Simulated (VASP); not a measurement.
# TaAl2O5 in VASP: further runs

TaAl2O5 is run at these levels: PBE; tasks: single point.

Everything below comes from runs of VASP 6.6.1. Logs are shortened: lines on timing, memory, paths and dates and some standing lists are left out, and cuts for length are marked.

**1. The cell of the first run**

Symmetry: P-62m, No. 189, hexagonal system. The conventional cell has a = 4.920 Å, b = 4.920 Å, c = 5.319 Å, α = 90.00°, β = 90.00°, γ = 120.00°. Within 2.4 Å of Ta (site symmetry -62m) lie 2 O at 1.77 Å. Within 3.7 Å of Al (site symmetry -6) lie 3 Al at 2.84 Å and 3 Ta at 2.84 Å and 12 O at 3.01 to 3.35 Å. Within 3.2 Å of O (site symmetry m2m) lie 8 O at 2.46 to 2.62 Å and 4 Al at 3.01 Å. Within 2.4 Å of O (site symmetry 3m) lie 1 O at 1.77 Å and 1 Ta at 1.77 Å.

The cell was generated, and may not be a known phase.

**2. Single point, PBE**

Contents of INCAR:

```
SYSTEM = TaAl2O5
PREC = Accurate ; ENCUT = 600
EDIFF = 1E-6 ; ISMEAR = 0
SIGMA = 0.15 ; LREAL = .FALSE.
LASPH = .TRUE. ; NELM = 120
ALGO = Normal ; ISIF = 2
LWAVE = .FALSE. ; LCHARG = .FALSE.
GGA = PE ; NBANDS = 34
GGA_COMPAT = .FALSE.
```

Contents of KPOINTS:

```
Automatic mesh
0
G
  3 3 2
  0 0 0
```

Contents of POSCAR:

```
TaAl2O5
1.0
    4.9195170505      0.0000000034      0.0000000000
   -2.4597585282      4.2604267384      0.0000000000
    0.0000000000      0.0000000000      5.3190211316
Ta Al O
1 2 5
Direct
    0.0000000000      0.0000000000      0.5000000000
    0.3333333333      0.6666666667      0.5000000000
    0.6666666667      0.3333333333      0.5000000000
    0.4989588906      0.0000000000      0.0000000000
    0.0000000000      0.4989588906      0.0000000000
    0.5010411094      0.5010411094      0.0000000000
    0.0000000000      0.0000000000      0.1663878074
    0.0000000000      0.0000000000      0.8336121926
```

Potentials or basis: VASP PAW PBE potentials, release 64 (Ta_pv, Al, O).

Command:

```console
> cat potpaw_PBE.64/Ta_pv/POTCAR potpaw_PBE.64/Al/POTCAR potpaw_PBE.64/O/POTCAR > POTCAR
> mpirun -np 1 vasp_std > vasp.out
```

OUTCAR:

```text
SYSTEM = TaAl2O5
   PREC = Accurate
   ENCUT = 600
   EDIFF = 1E-6
   ISMEAR = 0
   LREAL = .FALSE.
   LASPH = .TRUE.
   NELM = 120
   ISIF = 2
   GGA = PE

 ion  position               nearest neighbor table
   1  0.000  0.000  0.500-   7 1.77   8 1.77   2 2.84   3 2.84   3 2.84   2 2.84   3 2.84   2 2.84

   2  0.333  0.667  0.500-   3 2.84   1 2.84   3 2.84   1 2.84   1 2.84   3 2.84
   3  0.667  0.333  0.500-   2 2.84   1 2.84   2 2.84   1 2.84   1 2.84   2 2.84
   4  0.499  0.000  0.000-
   5  0.000  0.499  0.000-
   6  0.501  0.501  0.000-
   7  0.000  0.000  0.166-   8 1.77   1 1.77
   8  0.000  0.000  0.834-   7 1.77   1 1.77

  LATTYP: Found a hexagonal cell.
 ALAT       =     4.9195170505
 C/A-ratio  =     1.0812079879

  Lattice vectors:

 A1 = (   4.9195170505,   0.0000000034,   0.0000000000)
 A2 = (  -2.4597585282,   4.2604267384,   0.0000000000)
 A3 = (   0.0000000000,   0.0000000000,   5.3190211316)

Analysis of symmetry for initial positions (statically):
=====================================================================
 Subroutine PRICEL returns:
 Original cell was already a primitive cell.

 Routine SETGRP: Setting up the symmetry group for a
 hexagonal supercell.

 Subroutine GETGRP returns: Found 12 space group operations
 (whereof 12 operations were pure point group operations)
 out of a pool of 24 trial point group operations.

The static configuration has the point symmetry D_3h.

Analysis of symmetry for dynamics (positions and initial velocities):
=====================================================================
 Subroutine PRICEL returns:
 Original cell was already a primitive cell.

 Routine SETGRP: Setting up the symmetry group for a
 hexagonal supercell.

 Subroutine GETGRP returns: Found 12 space group operations
 (whereof 12 operations were pure point group operations)
 out of a pool of 24 trial point group operations.

The dynamic configuration has the point symmetry D_3h.

 Subroutine INISYM returns: Found 12 space group operations
 (whereof 12 operations are pure point group operations),
 and found     1 'primitive' translations

----------------------------------------------------------------------------------------

                                     Primitive cell

  volume of cell :     111.4827

  direct lattice vectors                    reciprocal lattice vectors
     4.919517050  0.000000003  0.000000000     0.203271986  0.117359136  0.000000000
    -2.459758528  4.260426738  0.000000000    -0.000000000  0.234718271  0.000000000
     0.000000000  0.000000000  5.319021132     0.000000000  0.000000000  0.188004517

  length of vectors
     4.919517050  4.919517051  5.319021132     0.234718271  0.234718271  0.188004517

  position of ions in fractional coordinates (direct lattice)
     0.000000000  0.000000000  0.500000000
     0.333333333  0.666666667  0.500000000
     0.666666667  0.333333333  0.500000000
     0.498958891  0.000000000  0.000000000
     0.000000000  0.498958891  0.000000000
     0.501041109  0.501041109  0.000000000
     0.000000000  0.000000000  0.166387807
     0.000000000  0.000000000  0.833612193

  ion indices of the primitive-cell ions
   primitive index   ion index
                 1           1
                 2           2
                 3           3
                 4           4
                 5           5
                 6           6
                 7           7
                 8           8

----------------------------------------------------------------------------------------

 KPOINTS: Automatic mesh

Automatic generation of k-mesh.
 Grid dimensions read from file:
 generate k-points for:    3    3    2

 Generating k-lattice:

  Cartesian coordinates                     Fractional coordinates (reciprocal lattice)
     0.067757329  0.039119712  0.000000000     0.333333333  0.000000000  0.000000000
    -0.000000000  0.078239424  0.000000000     0.000000000  0.333333333  0.000000000
     0.000000000  0.000000000  0.094002259     0.000000000  0.000000000  0.500000000

  Length of vectors
     0.078239424  0.078239424  0.094002259

  Shift w.r.t. Gamma in fractional coordinates (k-lattice)
     0.000000000  0.000000000  0.000000000

 Subroutine IBZKPT returns following result:
 ===========================================

 Found      6 irreducible k-points:

 Following reciprocal coordinates:
            Coordinates               Weight
  0.000000  0.000000  0.000000      1.000000
  0.333333 -0.000000  0.000000      6.000000
  0.333333  0.333333  0.000000      2.000000
  0.000000  0.000000  0.500000      1.000000
  0.333333 -0.000000  0.500000      6.000000
  0.333333  0.333333  0.500000      2.000000
   k-points           NKPTS =      6   k-points in BZ     NKDIM =      6   number of bands    NBANDS=     34
   number of dos      NEDOS =    301   number of ions     NIONS =      8
   total plane-waves  NPLWV =  67200
   dimension x,y,z NGX =    40 NGY =   40 NGZ =   42
   dimension x,y,z NGXF=    80 NGYF=   80 NGZF=   84
   ions per type =               1   2   5
   NGX,Y,Z   is equivalent  to a cutoff of  13.52, 13.52, 13.13 a.u.
   NGXF,Y,Z  is equivalent  to a cutoff of  27.03, 27.03, 26.25 a.u.
 SYSTEM =  TaAl2O5
   PREC   = accura    normal or accurate (medium, high low for compatibility)
   ISTART =      0    job   : 0-new  1-cont  2-samecut
   ICHARG =      2    charge: 1-file 2-atom 10-const
   ISPIN  =      1    spin polarized calculation?
   LNONCOLLINEAR =      F non collinear calculations
   LSORBIT =      F    spin-orbit coupling
   LASPH  =      T    aspherical Exc in radial PAW
   ENCUT  =  600.0 eV  44.10 Ry    6.64 a.u.   9.83  9.83 10.62*2*pi/ulx,y,z
   NELM   =    120;   NELMIN=  2; NELMDL= -5     # of ELM steps
   EDIFF  = 0.1E-05   stopping-criterion for ELM
   LREAL  =      F    real-space projection
   EDIFFG = 0.1E-04   stopping-criterion for IOM
   NSW    =      0    number of steps for IOM
   IBRION =     -1    ionic relax: 0-MD 1-quasi-New 2-CG
   NFREE  =      0    steps in history (QN), initial steepest desc. (CG)
   ISIF   =      2    stress and relaxation
   ISYM   =      2    0-nonsym 1-usesym 2-fastsym
   POTIM  = 0.5000    time-step for ionic-motion
   TEBEG  =    0.0;   TEEND  =   0.0 temperature during run
   PSTRESS=    0.0 pullay stress
   NELECT =      47.0000    total number of electrons
   NUPDOWN=      -1.0000    fix difference up-down
   EMIN   =  10.00;   EMAX   =-10.00  energy-range for DOS
   EFERMI =   0.00;   METHOD = LEGACY
   ISMEAR =     0;   SIGMA  =   0.15  broadening in eV -4-tet -1-fermi 0-gaus
   EFERMI_NEDOS =   21; number of points for ismear=-14 and -15
   IALGO  =     38    algorithm
   IMIX   =      4    mixing-type and parameters
     AMIX     =   0.40;   BMIX     =  1.00
     AMIX_MAG =   1.60;   BMIX_MAG =  1.00
  volume/ion in A,a.u.               =      13.94        94.04
  Fermi-wavevector in a.u.,A,eV,Ry     =   1.227548  2.319729 20.502255  1.506873
  Thomas-Fermi vector in A             =   2.362507
   LORBIT       =      0    0 simple, 1 ext, 2 COOP (PROOUT), +10 PAW based schemes
   GGA     = PE    functional components
   LHFCALC =     F    Hartree Fock is set to
   AEXX    =    0.0000 exact exchange contribution
   IVDW    =     0    specifies the selected vdW correction
   LEPSILON=     F    determine dielectric tensor
   LRPA    =     F    only Hartree local field effects (RPA)
 non-spin polarized calculation
 Gauss-broadening in eV      SIGMA  =   0.15
  energy-cutoff  :      600.00
  volume of cell :      111.48
 maximum number of plane-waves:      3739
 NGX is ok and might be reduce to    40

 number of electron      46.9999998 magnetization

 Free energy of the ion-electron system (eV)
  ---------------------------------------------------
  ext. energy  EPLUGINS =         0.00000000
  ---------------------------------------------------
  free energy    TOTEN  =       -38.21830985 eV

  energy without entropy =      -38.05561617  energy(sigma->0) =      -38.13696301

 E-fermi :   2.4724     XC(G=0): -10.2268

 val. band max:        2.4391072331   @ k =   0.0000   0.0000   0.5000
 cond. band min:       2.4759666037   @ k =   0.3333  -0.0000   0.0000
 fundamental gap:      0.0368593706
 Fermi energy:         2.4723882757

 k-point     1 :       0.0000    0.0000    0.0000
  band No.  band energies     occupation
      1     -31.9519      2.00000
      2     -31.4540      2.00000
      3     -31.4540      2.00000
      4     -16.6745      2.00000
      5     -14.1213      2.00000
      6     -12.8558      2.00000
[... 26 lines left out ...]
     33       8.3357      0.00000
     34       8.3735      0.00000

 k-point     2 :       0.3333   -0.0000    0.0000
  band No.  band energies     occupation
      1     -31.9517      2.00000
      2     -31.4565      2.00000
      3     -31.4546      2.00000
      4     -16.5979      2.00000
      5     -13.9963      2.00000
      6     -13.2053      2.00000
[... 26 lines left out ...]
     33       8.7896      0.00000
     34       8.7968      0.00000

 k-point     3 :       0.3333    0.3333    0.0000
  band No.  band energies     occupation
      1     -31.9516      2.00000
      2     -31.4563      2.00000
      3     -31.4563      2.00000
      4     -16.5590      2.00000
      5     -13.6820      2.00000
      6     -13.6820      2.00000
[... 26 lines left out ...]
     33       8.9245      0.00000
     34       9.7003      0.00000

 k-point     4 :       0.0000    0.0000    0.5000
  band No.  band energies     occupation
      1     -31.9579      2.00000
      2     -31.4539      2.00000
      3     -31.4539      2.00000
      4     -15.4651      2.00000
      5     -14.7848      2.00000
      6     -13.8686      2.00000
[... 26 lines left out ...]
     33       8.5696      0.00000
     34       8.5698      0.00000

 k-point     5 :       0.3333   -0.0000    0.5000
  band No.  band energies     occupation
      1     -31.9577      2.00000
      2     -31.4564      2.00000
      3     -31.4545      2.00000
      4     -15.2713      2.00000
      5     -14.7778      2.00000
      6     -13.8985      2.00000
[... 26 lines left out ...]
     33       8.3224      0.00000
     34       8.9502      0.00000

 k-point     6 :       0.3333    0.3333    0.5000
  band No.  band energies     occupation
      1     -31.9577      2.00000
      2     -31.4562      2.00000
      3     -31.4562      2.00000
      4     -15.1598      2.00000
      5     -14.7743      2.00000
      6     -13.6770      2.00000
[... 26 lines left out ...]
     33       8.2577      0.00000
     34       9.4688      0.00000

------------------------ aborting loop because EDIFF is reached ----------------------------------------

  FORCE on cell =-STRESS in cart. coord.  units (eV):
  Direction    XX          YY          ZZ          XY          YZ          ZX
  --------------------------------------------------------------------------------------
  -------------------------------------------------------------------------------------
  Total        0.2549834      0.2549834      0.7937897     -0.0000000      0.0000000      0.0000000
  in kB        3.6645039      3.6645039     11.4079800     -0.0000000      0.0000000      0.0000000
  external PRESSURE =       6.2456626 kB  Pullay stress =       0.0000000 kB

 VOLUME and BASIS-vectors are now :
 -----------------------------------------------------------------------------
  energy-cutoff  :      600.00
  volume of cell :      111.48
      direct lattice vectors                 reciprocal lattice vectors
     4.919517050  0.000000003  0.000000000     0.203271986  0.117359136  0.000000000
    -2.459758528  4.260426738  0.000000000    -0.000000000  0.234718271  0.000000000
     0.000000000  0.000000000  5.319021132     0.000000000  0.000000000  0.188004517

 POSITION                                       TOTAL-FORCE (eV/Angst)
 -----------------------------------------------------------------------------------
      0.00000      0.00000      2.65951         0.000000     -0.000000      0.000000
     -0.00000      2.84028      2.65951         0.000000     -0.000000      0.000000
      2.45976      1.42014      2.65951         0.000000     -0.000000      0.000000
      2.45464      0.00000      0.00000         0.004358      0.000000      0.000000
     -1.22732      2.12578      0.00000        -0.002179      0.003774      0.000000
      1.23244      2.13465      0.00000        -0.002179     -0.003774      0.000000
      0.00000      0.00000      0.88502         0.000000     -0.000000     -0.355951
      0.00000      0.00000      4.43400         0.000000     -0.000000      0.355951
 -----------------------------------------------------------------------------------
    total drift:                                0.000000      0.000000     -0.000000

  FREE ENERGIE OF THE ION-ELECTRON SYSTEM (eV)
  ---------------------------------------------------
  free  energy   TOTEN  =       -38.2183098503 eV

  energy  without entropy=      -38.0556161742  energy(sigma->0) =      -38.13696301
```

It took 39 s on 1 thread of Intel Xeon 8481C, shared host; peak memory 0.25 GiB.

Results:

```
Free energy            : -38.2183 eV
Pressure               : 0.6 GPa
Largest force          : 0.356 eV/Å
Band gap on the k mesh : zero (an odd number of electrons rules out a gap without spin polarisation)
```

Forces in eV/Å, atoms in the order of the input:
```
Ta   0.000  0.000  0.000
Al   0.000  0.000  0.000
Al   0.000  0.000  0.000
O    0.004  0.000  0.000
O   -0.002  0.004  0.000
O   -0.002 -0.004  0.000
O    0.000  0.000 -0.356
O    0.000  0.000  0.356
```

Stress tensor (GPa, compression positive):
```
0.37 0.00 0.00
0.00 0.37 0.00
0.00 0.00 1.14
```

Caveat: the k points lie up to 0.59 Å⁻¹ apart, too coarse for converged energies and pressures of a metal; spin-orbit coupling is left out, which moves the levels of the heavy elements; an odd number of electrons without spin polarisation forces a metal; a magnetic or distorted state may lie lower.

**3. Single point, PBE**

This run uses another cell than the first one, of 14.11 Å³/atom.

Contents of INCAR:

```
SYSTEM = TaAl2O5
  ALGO = Normal
  EDIFF = 1E-6
  ENCUT = 600
  GGA = PE
  GGA_COMPAT = .False.
  ISIF = 2
  ISMEAR = 0
  LASPH = .True.
  LCHARG = .True.
  LELF = .True.
  LREAL = .False.
  LVHAR = .True.
  LWAVE = .False.
  NBANDS = 34
  NELM = 120
  PREC = Accurate
  SIGMA = 0.15
```

Contents of KPOINTS:

```
k-points
0
Gamma
  4 4 2
  0 0 0
```

Contents of POSCAR:

```
TaAl2O5
1.0
    3.7997489496      0.0000000000      0.0000000000
   -1.8998744748      3.2906791183      0.0000000000
    0.0000000000      0.0000000000      9.0275729113
Ta Al O
1 2 5
Direct
    0.0000000000      0.0000000000      0.0000000000
    0.0000000000      0.0000000000      0.6834069706
    0.0000000000      0.0000000000      0.3165930294
    0.3333333333      0.6666666667      0.5000000000
    0.6666666667      0.3333333333      0.5000000000
    0.3333333333      0.6666666667      0.0000000000
    0.6666666667      0.3333333333      0.0000000000
    0.0000000000      0.0000000000      0.5000000000
```

Potentials or basis: VASP PAW PBE potentials, release 64 (Ta_pv, Al, O).

Command:

```console
> cat potpaw_PBE.64/Ta_pv/POTCAR potpaw_PBE.64/Al/POTCAR potpaw_PBE.64/O/POTCAR > POTCAR
> mpirun -np 1 vasp_std > vasp.out
```

It took 52 s on 1 thread of Intel Xeon 8481C, shared host; peak memory 0.26 GiB.

The run converged. Its results:

```
Free energy            : -47.1000 eV
Pressure               : 0.0 GPa
Largest force          : 0.061 eV/Å
Band gap on the k mesh : zero (an odd number of electrons rules out a gap without spin polarisation)
```

Forces in eV/Å, atoms in the order of the input:
```
Ta   0.000  0.000  0.000
Al   0.000  0.000  0.061
Al   0.000  0.000 -0.061
O    0.000  0.000  0.000
O    0.000  0.000  0.000
O    0.000  0.000  0.000
O    0.000  0.000  0.000
O    0.000  0.000  0.000
```

Stress tensor (GPa, compression positive):
```
-0.18  0.00  0.00
 0.00 -0.18  0.00
 0.00  0.00  0.33
```

Levels at points of the mesh, in eV from the Fermi level:
```
           k point  band 19  band 20  band 21  band 22  band 23  band 24  band 25  band 26  band 27  band 28
(0.00, 0.00, 0.00)    -1.40    -1.13    -1.13    -1.13    -1.02     0.58     0.58     0.72     1.65     1.65
(0.50, 0.00, 0.00)    -2.47    -2.14    -1.69    -0.72    -0.33     0.10     0.14     0.24     0.78     1.97
(0.00, 0.00, 0.50)    -2.45    -1.39    -1.13    -1.13    -1.13     0.59     0.59     1.65     1.65     2.14
(0.50, 0.00, 0.50)    -2.57    -2.05    -1.68    -1.18    -0.33     0.10     0.16     0.24     1.31     1.68
```

Caveat: the k points lie up to 0.48 Å⁻¹ apart, too coarse for converged energies and pressures of a metal; spin-orbit coupling is left out, which moves the levels of the heavy elements; an odd number of electrons without spin polarisation forces a metal; a magnetic or distorted state may lie lower.

The gap in the log of VASP goes by the Fermi energy; the results here count the filled bands.